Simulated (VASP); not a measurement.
Here is a VASP 6.6.1 calculation.

Contents of INCAR:

```
SYSTEM = CeH2
PREC     = Accurate       ! precision mode
ENCUT    = 520            ! plane-wave cutoff, eV
EDIFF    = 1E-6           ! SCF threshold, eV
ISMEAR   = 0              ! smearing method
SIGMA    = 0.1            ! smearing width, eV
LREAL    = .FALSE.        ! projectors in reciprocal space
LASPH    = .TRUE.         ! aspherical terms in the spheres
NELM     = 150            ! most SCF steps
ALGO     = Normal         ! electronic algorithm
ISIF     = 2              ! what is computed and relaxed
LWAVE    = .FALSE.        ! write WAVECAR
LCHARG   = .TRUE.         ! write CHGCAR
ISPIN    = 2              ! spin polarisation
MAGMOM   = 1.3 0 0        ! initial moments
LORBIT   = 11             ! projections on sites
LMAXMIX  = 6              ! l up to which the mixer works
LELF     = .TRUE.         ! ELF
LVHAR    = .TRUE.       
NBANDS   = 18             ! bands
```

The input KPOINTS:

```
Automatic mesh
0
G
  9 9 9
  0 0 0
```

POSCAR

```
CeH2
1.0
    0.0000000000      2.7183857693      2.7183857693
    2.7183857693      0.0000000000      2.7183857693
    2.7183857693      2.7183857693      0.0000000000
Ce H
1 2
Direct
    0.0000000000      0.0000000000      0.0000000000
    0.2500000000      0.2500000000      0.2500000000
    0.7500000000      0.7500000000      0.7500000000
```

Potentials or basis: VASP PAW LDA potentials, release 64 (Ce, H).

Run with:

```console
$ cat potpaw_LDA.64/Ce/POTCAR potpaw_LDA.64/H/POTCAR > POTCAR
$ mpirun -np 1 vasp_std > vasp.out
```

(1) Estimate the site moments.

(2) Predict the net moment.

(3) Estimate the pressure.

## Answers

(1) Ce +0.67; H -0.00 μB.

(2) 0.73 μB per cell.

(3) -3.3 GPa.

Caveat: the magnetic or orbital state may not be the lowest; the cell stands under tension.

The LDA single point behind this (3 atoms in its input) took 91 s (wall time) on one MPI rank of Intel Xeon 8481C. The host was shared with other jobs.
